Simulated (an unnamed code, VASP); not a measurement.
# CaPtSe2 in VASP and in the unnamed code

File INCAR:

```
PREC     = Accurate       # precision mode
ENCUT    = 520            # plane-wave cutoff, eV
EDIFF    = 1E-6           # SCF threshold, eV
ISMEAR   = 0              # smearing method
SIGMA    = 0.1            # smearing width, eV
LREAL    = False          # projectors in reciprocal space
LASPH    = True           # aspherical terms in the spheres
NELM     = 150            # most SCF steps
ALGO     = Normal         # electronic algorithm
ISIF     = 2              # what is computed and relaxed
LWAVE    = False          # write WAVECAR
LCHARG   = False          # write CHGCAR
ISPIN    = 2              # spin polarisation
MAGMOM   = 0 0 1 1 0 0 0 0 # initial moments
LORBIT   = 11             # projections on sites
LMAXMIX  = 4              # l up to which the mixer works
GGA      = PE             # functional
NBANDS   = 46             # bands
```

The input KPOINTS:

```
regular mesh
0
Gamma
  6 6 2
```

Contents of POSCAR:

```
CaPtSe2
1.0
    3.7533437100      0.0000000000      0.0000000000
   -1.8766718600      3.2504910100      0.0000000000
    0.0000000000      0.0000000000     11.6447373400
Ca Pt Se
2 2 4
Direct
    0.6666666700      0.3333333300      0.3605371900
    0.3333333300      0.6666666700      0.8605371900
    0.6666666700      0.3333333300      0.1118004400
    0.3333333300      0.6666666700      0.6118004400
    0.0000000000      0.0000000000      0.0000000000
    0.3333333300      0.6666666700      0.2210743700
    0.0000000000      0.0000000000      0.5000000000
    0.6666666700      0.3333333300      0.7210743700
```

Input for the unnamed code:

```yaml
crystal:
  lattice:
    - [3.75334371, 0.0, 0.0]
    - [-1.87667186, 3.25049101, 0.0]
    - [0.0, 0.0, 11.64473734]
  atoms:
    - { symbol: Ca, position: [0.66666667, 0.33333333, 0.36053719] }
    - { symbol: Ca, position: [0.33333333, 0.66666667, 0.86053719] }
    - { symbol: Pt, position: [0.66666667, 0.33333333, 0.11180044], spin: 1.0 }
    - { symbol: Pt, position: [0.33333333, 0.66666667, 0.61180044], spin: 1.0 }
    - { symbol: Se, position: [0.0, 0.0, 0.0] }
    - { symbol: Se, position: [0.33333333, 0.66666667, 0.22107437] }
    - { symbol: Se, position: [0.0, 0.0, 0.5] }
    - { symbol: Se, position: [0.66666667, 0.33333333, 0.72107437] }
basis:
  ecutwfc: 420
kpoints:
  mp_grid: { grid: [6, 6, 2] }
hamiltonian:
  xc: pbe
scf:
  occupations: { method: gaussian, width: 0.1 }
  lower_state_search: "off"
output:
  forces: true
  stress: true
  eigenvalues: true
  populations: true
magnetization:
  spin_polarized: true
```

Alike in both runs: task single point; functional PBE; k mesh 6 × 6 × 2; occupations gaussian, width 0.1 eV; collinear spin.

```csv
,VASP,unnamed code
version,VASP 6.6.1,unnamed code
potentials or method,"VASP PAW PBE potentials, release 64 (Ca_sv, Pt, Se)","scalar-relativistic, plane waves, PAW"
plane-wave cutoff (eV),520,420
valence electrons in the cell,64,120
```

The unnamed code gave:

| Item | Value |
| --- | --- |
| gap on the k mesh at the Fermi level (eV) | none |
| pressure (GPa) | 27.2 |
| traceless stress, the component that is largest in VASP (GPa) | -0.28 |
| rms of the force components (eV/Å) | 0.340 |
| net moment per atom (μB) | 0.00 |

Question: Estimate VASP's values.

Answer: gap on the k mesh at the Fermi level (eV): none; pressure (GPa): 27.5; traceless stress, the component that is largest in VASP (GPa): -0.25; rms of the force components (eV/Å): 0.343; net moment per atom (μB): 0.00.

Atom by atom the forces differ by 0.011 eV/Å (rms over components). A gap of «none» marks a metal or a gap that the smearing closes. VASP's potentials hold 64 valence electrons a cell and the unnamed code's 120, so a difference there can come from the potentials and not from the codes. The unnamed code's warnings: seeded moment not kept.

Neither program's run includes spin-orbit coupling.

How long it took:

- unnamed code: 98 s of wall time on 1 thread of an Arm Neoverse N1, started by `dft run input.yaml --threads 1 --pin off --max-ram 2560MiB --backend cpu --events-out ev --progress --plain --runs-dir out`.

Each run was timed once on a shared host, so it is rough. A run may also have computed things that aren't shown. The unnamed code was a development build. These times show the scale of the cost.
